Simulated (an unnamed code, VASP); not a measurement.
**La2O3 in VASP and in the unnamed code**

```xyz
5
Lattice="-2.4685 2.4685 3.5308 2.4685 -2.4685 3.5308 2.4685 2.4685 -3.5308" Properties=species:S:1:pos:R:3 pbc="T T T"
La    0.0000    0.0000    5.0771
La    0.0000    0.0000    1.9845
O     2.4685    0.0000    0.3893
O     2.4685    0.0000    3.1415
O     0.0000    0.0000    0.0000
```

Alike in both runs: functional PBE; k mesh 12 × 12 × 12; occupations gaussian, width 0.1 eV; no spin polarisation.

The unnamed code relaxed the structure, and its values are those at the end. VASP's run is a single point on that final structure, the one shown.

|  | VASP | unnamed code |
| --- | --- | --- |
| version | VASP 6.6.1 | unnamed code |
| potentials or method | VASP PAW PBE potentials, release 64 (La, O) | scalar-relativistic, plane waves, PAW |
| plane-wave cutoff (eV) | 520 | 420 |
| valence electrons in the cell | 40 | 40 |

|  | VASP | unnamed code | unnamed code less VASP |
| --- | --- | --- | --- |
| gap on the k mesh at the Fermi level (eV) | none | none | - |
| pressure (GPa) | -0.2 | 0.0 | +0.16 |
| rms of the force components (eV/Å) | 0.003 | 0.001 | -0.0017 |

A gap of «none» marks a metal or a gap that the smearing closes. The functional is the same, so the differences come from potentials, cutoffs and numerics.

Spin-orbit coupling is off throughout.

Time and hardware:

- unnamed code: 169 s of wall time on 1 thread of an Intel Xeon Platinum 8488C (Sapphire Rapids), started by `dft run input.yaml --threads 1 --pin off --max-ram 2560MiB --backend cpu --events-out ev --progress --plain --runs-dir out`.

Each run was timed once on a host shared with other jobs, which can slow it. The unnamed code's time covers its whole relaxation, of 5 steps. The unnamed code was a development build.
